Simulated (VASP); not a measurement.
A run of VASP 6.6.1 is set up as follows.

The input INCAR:

```
SYSTEM = SnTe
  ALGO = Normal
  EDIFF = 1E-6
  ENCUT = 500
  GGA = PS
  GGA_COMPAT = .FALSE.
  ISIF = 2
  ISMEAR = -1
  LASPH = .TRUE.
  LCHARG = .TRUE.
  LELF = .TRUE.
  LREAL = .FALSE.
  LVHAR = .TRUE.
  LWAVE = .FALSE.
  NBANDS = 17
  NELM = 120
  PREC = Accurate
  SIGMA = 0.05
```

File KPOINTS:

```
k-points
0
G
  7 7 7
  0 0 0
```

File POSCAR:

```
SnTe
1.0
    0.0000000000      3.1508500000      3.1508500000
    3.1508500000      0.0000000000      3.1508500000
    3.1508500000      3.1508500000      0.0000000000
Te Sn
1 1
Direct
    0.5015868734      0.5015868734      0.4984131266
    0.0000000000      0.0000000000      0.0000000000
```

Potentials or basis: VASP PAW PBE potentials, release 64 (Te, Sn_d).

Command:

```bash
$ cat potpaw_PBE.64/Te/POTCAR potpaw_PBE.64/Sn_d/POTCAR > POTCAR
$ mpirun -np 1 vasp_std > vasp.out
```

**Question.** Estimate the band gap on the k mesh.

**Answer.** 0.66 eV.

**Question.** Predict the pressure.

**Answer.** -0.4 GPa.

Caveat: semilocal functionals underestimate gaps, and a narrow one can read as zero; the PAW data sets were made with another functional, which shifts forces and pressure a little; spin-orbit coupling is left out, which moves the levels of the heavy elements. A k mesh can miss the band edges.

Cost: the PBEsol single point behind this (2 atoms in its input) needed 31 s on one MPI rank of Intel Xeon 8481C. The host was shared with other jobs, which can slow a run.
